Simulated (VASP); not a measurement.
# Ho2As (Fm-3m) in VASP: single point with PBE

Aim: the single point of Ho2As with PBE.

Everything below comes from runs of VASP 6.6.1. Logs are shortened: lines on timing, memory, paths and dates and some standing lists are left out, and cuts for length are marked.

## (1) The cell of the first run

Symmetry: Fm-3m, No. 225, cubic system. Conventional cell: a = 6.760 Å, b = 6.760 Å, c = 6.760 Å, α = 90.00°, β = 90.00°, γ = 90.00°. Within 3.9 Å of Ho (site symmetry -43m) lie 4 As at 2.93 Å and 6 Ho at 3.38 Å. As (site symmetry m-3m) has 8 Ho at 2.93 Å within 3.9 Å.

The cell was generated, and may not be a known phase.

## (2) Single point, PBE

The input, INCAR:

```
PREC = Accurate
ENCUT = 690
EDIFF = 1E-6
ISMEAR = 0
SIGMA = 0.1
LREAL = F
LASPH = T
NELM = 300
ALGO = All
ISIF = 2
LWAVE = F
LCHARG = T
GGA = PE
LVHAR = T
NBANDS = 30
GGA_COMPAT = F
LMAXMIX = 6
ISEARCH = 1
KPAR = 4
```

The input, KPOINTS:

```
regular mesh
0
Gamma
  12 12 12
```

The input, POSCAR:

```
Ho2As
1.0
    0.0000000000      3.3797840123      3.3797840123
    3.3797840123      0.0000000000      3.3797840123
    3.3797840123      3.3797840123      0.0000000000
Ho As
2 1
Direct
    0.7500000000      0.7500000000      0.7500000000
    0.2500000000      0.2500000000      0.2500000000
    0.0000000000      0.0000000000      0.0000000000
```

Potentials or basis: VASP PAW PBE potentials, release 64 (Ho, As).

Launch:

```sh
> cat potpaw_PBE.64/Ho/POTCAR potpaw_PBE.64/As/POTCAR > POTCAR
> mpirun -np 4 vasp_std > vasp.out
```

OUTCAR:

```text
PREC = Accurate
   ENCUT = 690
   EDIFF = 1E-6
   ISMEAR = 0
   LREAL = F
   LASPH = T
   NELM = 300
   ISIF = 2
   GGA = PE

 ion  position               nearest neighbor table
   1  0.750  0.750  0.750-   3 2.93   3 2.93   3 2.93   3 2.93   2 3.38   2 3.38   2 3.38   2 3.38
                             2 3.38   2 3.38
   2  0.250  0.250  0.250-   3 2.93   3 2.93   3 2.93   3 2.93   1 3.38   1 3.38   1 3.38   1 3.38
                             1 3.38   1 3.38
   3  0.000  0.000  0.000-   1 2.93   1 2.93   1 2.93   1 2.93   2 2.93   2 2.93   2 2.93   2 2.93

  LATTYP: Found a face centered cubic cell.
 ALAT       =     6.7595680246

  Lattice vectors:

 A1 = (   0.0000000000,   3.3797840123,   3.3797840123)
 A2 = (   3.3797840123,   0.0000000000,   3.3797840123)
 A3 = (   3.3797840123,   3.3797840123,   0.0000000000)

Analysis of symmetry for initial positions (statically):
=====================================================================
 Subroutine PRICEL returns:
 Original cell was already a primitive cell.

 Routine SETGRP: Setting up the symmetry group for a
 face centered cubic supercell.

 Subroutine GETGRP returns: Found 48 space group operations
 (whereof 48 operations were pure point group operations)
 out of a pool of 48 trial point group operations.

The static configuration has the point symmetry O_h .

Analysis of symmetry for dynamics (positions and initial velocities):
=====================================================================
 Subroutine PRICEL returns:
 Original cell was already a primitive cell.

 Routine SETGRP: Setting up the symmetry group for a
 face centered cubic supercell.

 Subroutine GETGRP returns: Found 48 space group operations
 (whereof 48 operations were pure point group operations)
 out of a pool of 48 trial point group operations.

The dynamic configuration has the point symmetry O_h .

 Subroutine INISYM returns: Found 48 space group operations
 (whereof 48 operations are pure point group operations),
 and found     1 'primitive' translations

----------------------------------------------------------------------------------------

                                     Primitive cell

  volume of cell :      77.2141

  direct lattice vectors                    reciprocal lattice vectors
[... 86 lines left out ...]
   LASPH  =      T    aspherical Exc in radial PAW
   ENCUT  =  690.0 eV  50.71 Ry    7.12 a.u.  10.24 10.24 10.24*2*pi/ulx,y,z
   NELM   =    300;   NELMIN=  2; NELMDL= -5     # of ELM steps
   EDIFF  = 0.1E-05   stopping-criterion for ELM
   LREAL  =      F    real-space projection
   EDIFFG = 0.1E-04   stopping-criterion for IOM
   NSW    =      0    number of steps for IOM
   IBRION =     -1    ionic relax: 0-MD 1-quasi-New 2-CG
   NFREE  =      0    steps in history (QN), initial steepest desc. (CG)
   ISIF   =      2    stress and relaxation
   ISYM   =      2    0-nonsym 1-usesym 2-fastsym
   POTIM  = 0.5000    time-step for ionic-motion
   TEBEG  =    0.0;   TEEND  =   0.0 temperature during run
   PSTRESS=    0.0 pullay stress
   NELECT =      47.0000    total number of electrons
   NUPDOWN=      -1.0000    fix difference up-down
   EMIN   =  10.00;   EMAX   =-10.00  energy-range for DOS
   EFERMI =   0.00;   METHOD = LEGACY
   ISMEAR =     0;   SIGMA  =   0.10  broadening in eV -4-tet -1-fermi 0-gaus
   EFERMI_NEDOS =   21; number of points for ismear=-14 and -15
   IALGO  =     58    algorithm
   IMIX   =      4    mixing-type and parameters
     AMIX     =   0.40;   BMIX     =  1.00
     AMIX_MAG =   1.60;   BMIX_MAG =  1.00
  volume/ion in A,a.u.               =      25.74       173.69
  Fermi-wavevector in a.u.,A,eV,Ry     =   1.387422  2.621847 26.190387  1.924939
  Thomas-Fermi vector in A             =   2.511644
   LORBIT       =      0    0 simple, 1 ext, 2 COOP (PROOUT), +10 PAW based schemes
   GGA     = PE    functional components
   LHFCALC =     F    Hartree Fock is set to
   AEXX    =    0.0000 exact exchange contribution
   IVDW    =     0    specifies the selected vdW correction
   LEPSILON=     F    determine dielectric tensor
   LRPA    =     F    only Hartree local field effects (RPA)
 non-spin polarized calculation
 Gauss-broadening in eV      SIGMA  =   0.10
  energy-cutoff  :      690.00
  volume of cell :       77.21
 maximum number of plane-waves:      3218
 NGX is ok and might be reduce to    42

 number of electron      46.9999993 magnetization

 Free energy of the ion-electron system (eV)
  ---------------------------------------------------
  ext. energy  EPLUGINS =         0.00000000
  ---------------------------------------------------
  free energy    TOTEN  =       -15.25452495 eV

  energy without entropy =      -14.91506159  energy(sigma->0) =      -15.08479327

 E-fermi :   3.6602     XC(G=0): -10.3263

 val. band max:        3.6619313655   @ k =  -0.3333   0.2500   0.0000
 cond. band min:       3.6621097051   @ k =   0.5000   0.2500   0.0000
 fundamental gap:      0.0001783396
 Fermi energy:         3.6602142383

 k-point     1 :       0.0000    0.0000    0.0000
  band No.  band energies     occupation
      1     -43.0105      2.00000
      2     -42.9082      2.00000
      3     -18.5998      2.00000
      4     -18.5998      2.00000
      5     -18.5998      2.00000
      6     -18.1570      2.00000
[... 781 lines left out ...]
     29       5.3544      0.00000
     30       6.0973      0.00000

 [... further k-points ...]

------------------------ aborting loop because EDIFF is reached ----------------------------------------

  FORCE on cell =-STRESS in cart. coord.  units (eV):
  Direction    XX          YY          ZZ          XY          YZ          ZX
  --------------------------------------------------------------------------------------
  -------------------------------------------------------------------------------------
  Total        1.8029464      1.8029464      1.8029464      0.0000000      0.0000000      0.0000000
  in kB       37.4107618     37.4107618     37.4107618      0.0000000      0.0000000      0.0000000
  external PRESSURE =      37.4107618 kB  Pullay stress =       0.0000000 kB

 VOLUME and BASIS-vectors are now :
 -----------------------------------------------------------------------------
  energy-cutoff  :      690.00
  volume of cell :       77.21
      direct lattice vectors                 reciprocal lattice vectors
     0.000000000  3.379784012  3.379784012    -0.147938448  0.147938448  0.147938448
     3.379784012  0.000000000  3.379784012     0.147938448 -0.147938448  0.147938448
     3.379784012  3.379784012  0.000000000     0.147938448  0.147938448 -0.147938448

 POSITION                                       TOTAL-FORCE (eV/Angst)
 -----------------------------------------------------------------------------------
      5.06968      5.06968      5.06968        -0.000000     -0.000000      0.000000
      1.68989      1.68989      1.68989         0.000000      0.000000      0.000000
      0.00000      0.00000      0.00000        -0.000000     -0.000000     -0.000000
 -----------------------------------------------------------------------------------
    total drift:                               -0.000000     -0.000000     -0.000000

  FREE ENERGIE OF THE ION-ELECTRON SYSTEM (eV)
  ---------------------------------------------------
  free  energy   TOTEN  =       -15.2545249530 eV

  energy  without entropy=      -14.9150625548  energy(sigma->0) =      -15.08479375
```

stdout:

```text
POSCAR found type information on POSCAR HoAs
 POSCAR found :  2 types and       3 ions
 scaLAPACK will be used
 LDA part: xc-table for (Slater+PW92), standard interpolation
 POSCAR, INCAR and KPOINTS ok, starting setup
[... 98 lines left out ...]
 gam= 0.167 g(H,U,f)=  0.243E-04 0.137E-05 0.200E-06 ort(H,U,f) = 0.229E-05 0.138E-05-0.334E-06
 gam= 0.167 trial= 0.414  step=  0.5878 mean=  0.4137
 gam= 3.265 g(H,U,f)=  0.397E-04 0.410E-04 0.382E-05 ort(H,U,f) = 0.109E-04-0.801E-05-0.534E-06
 gam= 3.265 trial= 0.431  step=  0.2566 mean=  0.4311
 gam= 0.290 g(H,U,f)=  0.220E-04 0.231E-05 0.224E-06 ort(H,U,f) = 0.358E-05-0.456E-05-0.501E-06
 gam= 0.290 trial= 0.414  step=  1.0144 mean=  0.4137
 gam= 1.698 g(H,U,f)=  0.203E-04 0.197E-04 0.154E-05 ort(H,U,f) = 0.612E-05-0.511E-05-0.294E-06
 gam= 1.698 trial= 0.474  ste
```

Run time: 3.4 min. Hardware: 4 MPI ranks of Intel Xeon 6975P-C (Granite Rapids), shared host; peak memory 0.66 GiB.

Results:

```
Free energy            : -15.2545 eV
Pressure               : 3.7 GPa
Band gap on the k mesh : zero (an odd number of electrons rules out a gap without spin polarisation)
```

Caveat: the cell stands under pressure; spin-orbit coupling is left out, which moves the levels of the heavy elements; semilocal functionals describe open f shells poorly, which spoils levels, moments and volumes.
